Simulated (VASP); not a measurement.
Here is a VASP 6.6.1 calculation.

File INCAR:

```
SYSTEM = Mo
ALGO = Normal
EDIFF = 1E-6
ENCUT = 500
GGA = PE
GGA_COMPAT = .False.
ISIF = 2
ISMEAR = 0
LASPH = .True.
LCHARG = .False.
LREAL = .False.
LWAVE = .False.
NBANDS = 13
NELM = 120
PREC = Accurate
SIGMA = 0.1
```

KPOINTS

```
k-points
0
Gamma
  18 18 18
  0 0 0
```

Contents of POSCAR:

```
Mo
1.0
   -1.5480229829      1.5480229829      1.5480229829
    1.5480229829     -1.5480229829      1.5480229829
    1.5480229829      1.5480229829     -1.5480229829
Mo
1
Direct
    0.0000000000      0.0000000000      0.0000000000
```

Potentials or basis: VASP PAW PBE potentials, release 64 (Mo_sv).

Run with:

```console
$ cat potpaw_PBE.64/Mo_sv/POTCAR > POTCAR
$ mpirun -np 1 vasp_std > vasp.out
```

Task: Estimate the pressure.

Result: 19.0 GPa.

Task: Estimate the band gap on the k mesh.

Result: Zero (bands 7 and 8 overlap by 5.75 eV).

Caveat: the cell stands under pressure.

Cost: the PBE single point behind this took 34 s of wall time on one MPI rank of Intel Xeon 8481C. The host was shared with other jobs, which can slow a run.
